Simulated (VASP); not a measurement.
The system is Zr.

```
Zr
1.0
     3.23923    0.00000    0.00000
    -1.61962    2.80526    0.00000
     0.00000    0.00000    5.17222
Zr
2
Direct
  0.33333 0.66667 0.25000
  0.66667 0.33333 0.75000
```

```yaml
Program: VASP 6.6.1
Task: relaxation of cell and atoms
Functional: LDA
Potentials_or_basis: VASP PAW LDA potentials, release 64 (Zr_sv)
Cutoff: 600 eV
k_mesh: 12 × 12 × 8
Occupations: gaussian, width 0.1 eV
Spin: no spin polarisation
```

At the start: pressure -6.8 GPa; volume 23.50 Å³/atom.

Q: How do energy, volume and symmetry change on relaxing?

A: Over 10 steps the energy falls by 37.5 meV/atom and the volume is 21.81 Å³/atom (-7.2 %); space group P6_3/mmc (No. 194, to 0.1 Å) before and after.

Step by step:
```
step  energy change (eV)  largest force (eV/Å)  pressure (GPa)  volume (Å³)
   1              0.0000                0.0000           -6.78        47.00
   2              0.0046                0.0000            8.59        40.55
   3             -0.0746                0.0000           -0.10        43.70
   4             -0.0747                0.0000            0.04        43.63
   5             -0.0748                0.0000            0.03        43.63
   6             -0.0749                0.0000            0.03        43.62
   7             -0.0749                0.0000            0.03        43.62
   8             -0.0749                0.0000           -0.04        43.65
   9             -0.0749                0.0000           -0.05        43.64
  10             -0.0749                0.0000           -0.01        43.63
```

Final structure:
```xyz
2
Lattice="3.1537 0.0000 0.0000 -1.5768 2.7311 0.0000 0.0000 0.0000 5.0653" Properties=species:S:1:pos:R:3 pbc="T T T"
Zr    0.0000    1.8208    1.2663
Zr    1.5768    0.9104    3.7989
```

Run time: the LDA cell relaxation behind this (2 atoms in its input) needed 2.8 min (wall time) on one MPI rank of Intel Xeon 6975P-C (Granite Rapids). Command: `mpirun -np 1 vasp_std > vasp.out`. The host was shared with other jobs, which can slow a run.
